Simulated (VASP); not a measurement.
**CdTe: single point with PBE**

Crystal: CdTe.

```xyz
2
Lattice="0.0000 3.4112 3.4112 3.4112 0.0000 3.4112 3.4112 3.4112 0.0000" Properties=species:S:1:pos:R:3 pbc="T T T"
Cd    0.0000    0.0000    0.0000
Te    1.7056    1.7056    1.7056
```

This cell differs from its parent crystal: strain +4.0%.

```
Program                : VASP 6.6.1
Task                   : single point
Functional             : PBE
Potentials or basis    : VASP PAW PBE potentials, release 64 (Cd, Te)
Cutoff                 : 520 eV
k mesh                 : 4 × 4 × 4
Occupations            : gaussian, width 0.01 eV
Spin                   : no spin polarisation
Dipole correction      : no
Further INCAR settings : ALGO = Normal; EDIFF = 1e-06; NBANDS = 16
```

| Item | Value |
| --- | --- |
| Pressure | -2.4 GPa |
| Band gap on the k mesh | 0.31 eV |

Levels at points of the mesh, in eV from the valence-band top:
```tsv
k point	band 7	band 8	band 9	band 10	band 11	band 12
(0.00, 0.00, 0.00)	0.00	0.00	0.00	0.31	4.65	4.65
(0.50, 0.00, 0.00)	-3.65	-0.58	-0.58	1.63	5.19	5.19
(0.50, 0.50, 0.00)	-3.64	-1.40	-1.40	2.61	2.89	8.08
```

Run time: 10 s on 1 thread of Intel(R) Xeon(R) Platinum 8375C CPU @ 2.90GHz (Ice Lake), on a shared host, peak memory 0.2 GiB.

Caveat: the cell differs from its parent crystal (strain +4.0%); semilocal functionals underestimate gaps, and a narrow one can read as zero; spin-orbit coupling is left out, which moves the levels of the heavy elements.
